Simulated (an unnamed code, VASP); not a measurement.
Two plane-wave programs on Tl2S3

```xyz
5
Lattice="4.8511 0.0000 0.0000 0.0000 4.8511 0.0000 0.0000 0.0000 7.1068" Properties=species:S:1:pos:R:3 pbc="T T T"
Tl    0.0000    2.4255    0.0000
Tl    2.4255    0.0000    0.0000
S     0.0000    0.0000    3.5534
S     2.4255    2.4255    1.1002
S     2.4255    2.4255    6.0066
```

Alike in both runs: task single point; functional PBE; k mesh 4 × 4 × 4; occupations gaussian, width 0.1 eV; no spin polarisation.

|  | VASP | unnamed code |
| --- | --- | --- |
| version | VASP 6.6.1 | unnamed code |
| potentials or method | VASP PAW PBE potentials, release 64 (Tl_d, S) | scalar-relativistic, plane waves, PAW |
| plane-wave cutoff (eV) | 520 | 420 |
| valence electrons in the cell | 44 | 44 |

The unnamed code gave:

| Quantity | Value |
| --- | --- |
| gap on the k mesh at the Fermi level (eV) | none |
| pressure (GPa) | 6.3 |
| traceless stress, the component that is largest in VASP (GPa) | -7.90 |
| rms of the force components (eV/Å) | 0.272 |

Q: Which values does VASP return?

A: gap on the k mesh at the Fermi level (eV): none; pressure (GPa): 6.2; traceless stress, the component that is largest in VASP (GPa): -8.00; rms of the force components (eV/Å): 0.238.

Atom by atom the forces differ by 0.034 eV/Å (rms over components). A gap of «none» marks a metal or a gap that the smearing closes. The functional is the same, so the differences come from potentials, cutoffs and numerics.

Spin-orbit coupling is off throughout.

Run times:

- unnamed code: 5.4 s of wall time on 1 thread of an Arm Neoverse V1, started by `dft run input.yaml --threads 1 --pin off --max-ram 2560MiB --backend cpu --events-out ev --progress --plain --runs-dir out`.

Each run was timed once on a host shared with other jobs, which can slow it. A run may also have computed things that aren't shown. The unnamed code was a development build.
